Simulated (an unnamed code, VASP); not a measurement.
**One calculation of GaSb, two programs**

```
CELL_PARAMETERS angstrom
0.02299 3.06588 3.06588
3.06588 0.02299 3.06588
3.08887 3.08887 0.00000
ATOMIC_POSITIONS crystal
Ga 0.00099 0.00099 0.99901
Sb 0.24901 0.24901 0.25099
```

Change from the starting cell: shear_xy strain +1.5%.

Alike in both runs: task single point; functional r2SCAN; k mesh 8 × 8 × 8; occupations fermi-dirac, width 0.02 eV; no spin polarisation.

```csv
,VASP,unnamed code
version,VASP 6.6.1,unnamed code
potentials or method,"VASP PAW PBE potentials, release 64 (Ga_d, Sb)","plane waves, PAW"
plane-wave cutoff (eV),520,500
valence electrons in the cell,18,28
```

The unnamed code gave:

```
pressure (GPa)                                                : 0.0
traceless stress, the component that is largest in VASP (GPa) : -0.66
```

Estimate VASP's values.

pressure (GPa): 0.1; traceless stress, the component that is largest in VASP (GPa): -0.67.

VASP's potentials were made for PBE, not for r2SCAN. VASP's potentials hold 18 valence electrons a cell and the unnamed code's 28, so a difference there can come from the potentials and not from the codes.

Spin-orbit coupling is off throughout.

Cost of the runs:

|  | VASP | unnamed code |
| --- | --- | --- |
| wall time | not given | 7.4 s |
| run on | 1 core | 4 threads |
| processor | Intel Xeon 6975P-C (Granite Rapids) | Arm Neoverse V2 |
| launch command | `mpirun -np 1 vasp_std > vasp.out` | `dft run input.yaml --threads 4 --pin off --max-ram 4608MiB --backend cpu --events-out ev --progress --plain --runs-dir out` |

Each time is that of a single run on a host shared with other jobs, which can slow it. A run may also have computed things that aren't shown. The unnamed code was a development build. These times show the scale of the cost.
